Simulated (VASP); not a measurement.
MoS2, 3 atoms in the cell. It takes space group R3m (No. 160, trigonal). Conventional cell: a = 3.160 Å, b = 3.160 Å, c = 18.450 Å, α = 90.00°, β = 90.00°, γ = 120.00°. Mo (site symmetry 3m) has 6 S at 2.39 Å and 6 Mo at 3.16 Å within 3.2 Å. S (site symmetry 3m) has 3 Mo at 2.39 Å and 7 S at 3.08 to 3.16 Å within 3.2 Å. S (site symmetry 3m) has 3 Mo at 2.39 Å and 7 S at 3.08 to 3.16 Å within 3.2 Å. 

- Program: VASP 6.6.1
- Task: relaxation of cell and atoms
- Functional: revPBE
- Dispersion: D3(BJ)
- Potentials or basis: VASP PAW PBE potentials, release 64 (Mo_sv, S)
- Cutoff: 600 eV
- k mesh: 10 × 10 × 10
- Occupations: fermi-dirac, width 0.05 eV
- Spin: no spin polarisation
- Dipole correction: no
- Further INCAR settings: ALGO = Normal; EDIFF = 1e-07; IBRION = 2; EDIFFG = -0.01; NSW = 60; ISIF = 3

Potentials or basis: VASP PAW PBE potentials, release 64 (Mo_sv, S).

Command:

```bash
$ cat potpaw_PBE.64/Mo_sv/POTCAR potpaw_PBE.64/S/POTCAR > POTCAR
$ mpirun -np 1 vasp_std > vasp.out
```

Hardware: 1 thread of AMD EPYC 7R13 Processor (Zen 3), with other jobs on the host.

Problem. How long does it take, and how much memory?

Solution. Run time: 82 min on 1 thread of AMD EPYC 7R13 Processor (Zen 3), on a shared host, peak memory 0.49 GiB. Counts: scf iterations 162, k points 116, ion steps 18.
